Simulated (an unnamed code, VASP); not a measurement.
## One calculation of Nb, two programs

INCAR

```
SYSTEM = Nb
PREC = Accurate ; ENCUT = 520
EDIFF = 1E-6 ; ISMEAR = -1
SIGMA = 0.1 ; LREAL = .False.
LASPH = .True. ; NELM = 60
ALGO = Normal ; ISIF = 2
LWAVE = .False. ; LCHARG = .False.
NBANDS = 12
```

The input KPOINTS:

```
Automatic mesh
0
Gamma
  15 15 15
  0 0 0
```

File POSCAR:

```
Nb
1.0
    0.0000000000      2.0143816181      2.0143816181
    2.0143816181      0.0000000000      2.0143816181
    2.0143816181      2.0143816181      0.0000000000
Nb
1
Direct
    0.0000000000      0.0000000000      0.0000000000
```

Input for the unnamed code:

```yaml
crystal:
  lattice:
    - [0.0, 2.0143816181, 2.0143816181]
    - [2.0143816181, 0.0, 2.0143816181]
    - [2.0143816181, 2.0143816181, 0.0]
  atoms:
    - { symbol: Nb, position: [0.0, 0.0, 0.0] }
hamiltonian:
  xc: lda
  pseudopotentials:
    kind: paw
    paw:
      Nb: "pseudopotentials/Nb.paw"
basis:
  ecutwfc: 420
  fft_grid_basis: typed
kpoints:
  mp_grid: { grid: [15, 15, 15], shift: [0, 0, 0] }
magnetization:
  spin_polarized: false
scf:
  occupations: { method: fermi_dirac, width: 0.1 }
  lower_state_search: "off"
output:
  stress: true
```

Alike in both runs: task single point; functional LDA; k mesh 15 × 15 × 15; occupations fermi-dirac, width 0.1 eV; no spin polarisation.

|  | VASP | unnamed code |
| --- | --- | --- |
| version | VASP 6.6.1 | unnamed code |
| potentials or method | VASP PAW LDA potentials, release 64 (Nb_sv), cutoff 520 eV | plane waves (420 eV) with PAW, scalar-relativistic |
| valence electrons in the cell | 13 | 13 |

|  | VASP | unnamed code | unnamed code less VASP |
| --- | --- | --- | --- |
| pressure (GPa) | 16.9 | 17.0 | +0.14 |

LDA's correlation is that of Perdew and Zunger in VASP and of Perdew and Wang (1992) in the unnamed code.

Time and hardware:

- unnamed code: 0.61 s of wall time on 2 threads of an Arm Neoverse V2.

Each run was timed once on a shared host, so it is rough. A time includes anything else that the run computed. The unnamed code was a development build.
